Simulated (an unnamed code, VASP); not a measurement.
**Two plane-wave programs on SiC**

```
Si C
1.0
     3.05619    0.00000    0.00000
    -1.52809    2.64674    0.00000
     0.00000    0.00000    5.01617
Si C
2 2
Direct
  0.33333 0.66667 0.00460
  0.66667 0.33333 0.50460
  0.33333 0.66667 0.41030
  0.66667 0.33333 0.91030
```

Alike in both runs: task single point; functional LDA; k mesh 12 × 12 × 6; occupations gaussian, width 0.05 eV; no spin polarisation.

|  | VASP | unnamed code |
| --- | --- | --- |
| version | VASP 6.6.1 | unnamed code |
| potentials or method | VASP PAW LDA potentials, release 64 (Si, C), cutoff 520 eV | scalar-relativistic, plane waves, PAW |
| valence electrons in the cell | 16 | 16 |

|  | VASP | unnamed code | unnamed code less VASP |
| --- | --- | --- | --- |
| gap on the k mesh at the Fermi level (eV) | 1.92 | 1.93 | +0.009 |
| least direct gap on the mesh (eV) | 4.18 | 4.17 | -0.009 |
| pressure (GPa) | 2.6 | 2.2 | -0.37 |
| traceless stress, the component that is largest in VASP (GPa) | -8.80 | -8.73 | +0.068 |
| rms of the force components (eV/Å) | 1.107 | 1.105 | -0.0026 |

LDA's correlation is that of Perdew and Zunger in VASP and of Perdew and Wang (1992) in the unnamed code. Atom by atom the forces differ by 0.003 eV/Å (rms over components).

How long it took:

|  | VASP | unnamed code |
| --- | --- | --- |
| wall time | not given | 8.9 s |
| run on | 1 core | 1 thread |
| processor | Intel Xeon 6975P-C | Arm Neoverse N1 |
| launch command | `mpirun -np 1 vasp_std > vasp.out` | `dft run input.yaml --threads 1 --pin off --max-ram 2048MiB --backend cpu --events-out ev --progress --plain --runs-dir out` |

Each run was timed once on a host shared with other jobs, which can slow it. A run may also have computed things that aren't shown. The unnamed code was a development build. These times show the scale of the cost.
